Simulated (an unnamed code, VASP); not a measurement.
**Sn2TeSe in VASP and in the unnamed code**

```
Se Te Sn
1.0
     2.20396    1.27246    7.17485
    -2.20396    1.27246    7.17485
     0.00000   -2.54491    7.17485
Se Te Sn
1 1 2
Cartesian
  2.2040 1.2725 7.1749
  0.0000 0.0000 10.7623
  0.0000 0.0000 5.5013
  0.0000 0.0000 16.0233
```

Alike in both runs: task single point; functional PBE; k mesh 6 × 6 × 6; occupations fermi-dirac, width 0.02 eV; no spin polarisation.

|  | VASP | unnamed code |
| --- | --- | --- |
| version | VASP 6.6.1 | unnamed code |
| potentials or method | VASP PAW PBE potentials, release 64 (Se, Te, Sn_d) | plane waves, PAW |
| plane-wave cutoff (eV) | 520 | 420 |
| valence electrons in the cell | 40 | 60 |

|  | VASP | unnamed code | unnamed code less VASP |
| --- | --- | --- | --- |
| pressure (GPa) | 0.0 | 0.0 | +0.02 |

The functional is the same, so the differences come from potentials, cutoffs and numerics. VASP's potentials hold 40 valence electrons a cell and the unnamed code's 60, so a difference there can come from the potentials and not from the codes.

Neither program's run includes spin-orbit coupling.

Run times:

- unnamed code: 2.8 s of wall time on 2 threads of an Intel Xeon Platinum 8488C (Sapphire Rapids), started by `dft run input.yaml --threads 2 --pin off --max-ram 2764MiB --backend cpu --events-out ev --progress --plain --runs-dir out`.

Each run was timed once on a shared host, so it is rough. A time includes anything else that the run computed. The unnamed code was a development build.
